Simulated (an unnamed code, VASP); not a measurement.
## AgBr in VASP and in the unnamed code

INCAR

```
SYSTEM = AgBr
  ALGO = Normal
  EDIFF = 1E-6
  ENCUT = 500
  GGA = PE
  GGA_COMPAT = .False.
  ISIF = 2
  ISMEAR = -1
  LASPH = .True.
  LCHARG = .True.
  LELF = .True.
  LREAL = .False.
  LVHAR = .True.
  LWAVE = .False.
  NBANDS = 16
  NELM = 120
  PREC = Accurate
  SIGMA = 0.03
```

The input KPOINTS:

```
k-points
0
Gamma
  7 7 7
  0 0 0
```

POSCAR

```
AgBr
1.0
    0.0000000000      2.8470445428      2.8470445428
    2.8470445428      0.0000000000      2.8470445428
    2.8470445428      2.8470445428      0.0000000000
Ag Br
1 1
Direct
    0.5000000000      0.5000000000      0.5000000000
    0.0000000000      0.0000000000      0.0000000000
```

Input for the unnamed code:

```yaml
crystal:
  lattice:
    - [0.0, 2.8470445428, 2.8470445428]
    - [2.8470445428, 0.0, 2.8470445428]
    - [2.8470445428, 2.8470445428, 0.0]
  atoms:
    - { symbol: Ag, position: [0.5, 0.5, 0.5] }
    - { symbol: Br, position: [0.0, 0.0, 0.0] }
kpoints:
  mp_grid: { grid: [7, 7, 7] }
scf:
  occupations: { method: fermi_dirac, width: 0.03 }
hamiltonian:
  xc: pbe
  pseudopotentials: { kind: all_electron, lapw: { basis_error: 0.0005 } }
output:
  forces: true
  stress: true
  eigenvalues: true
```

Change from the starting cell: volume scaled by 0.96.

Alike in both runs: task single point; functional PBE; k mesh 7 × 7 × 7; occupations fermi-dirac, width 0.03 eV; no spin polarisation.

|  | VASP | unnamed code |
| --- | --- | --- |
| version | VASP 6.6.1 | unnamed code |
| potentials or method | VASP PAW PBE potentials, release 64 (Ag, Br), cutoff 500 eV | all-electron LAPW, scalar-relativistic |

|  | VASP | unnamed code | unnamed code less VASP |
| --- | --- | --- | --- |
| pressure (GPa) | 3.6 | 3.6 | +0.04 |

The unnamed code ran all-electron here, and VASP with PAW potentials.

Run times:

- unnamed code: 3.3 s of wall time on 1 thread of an Intel Xeon 6975P-C (Granite Rapids), started by `dft run input.yaml --threads 1 --pin off --max-ram 3072MiB --backend cpu --events-out ev --progress --plain --runs-dir out`.

Each run was timed once on a host shared with other jobs, which can slow it. A run may also have computed things that aren't shown. The unnamed code was a development build.
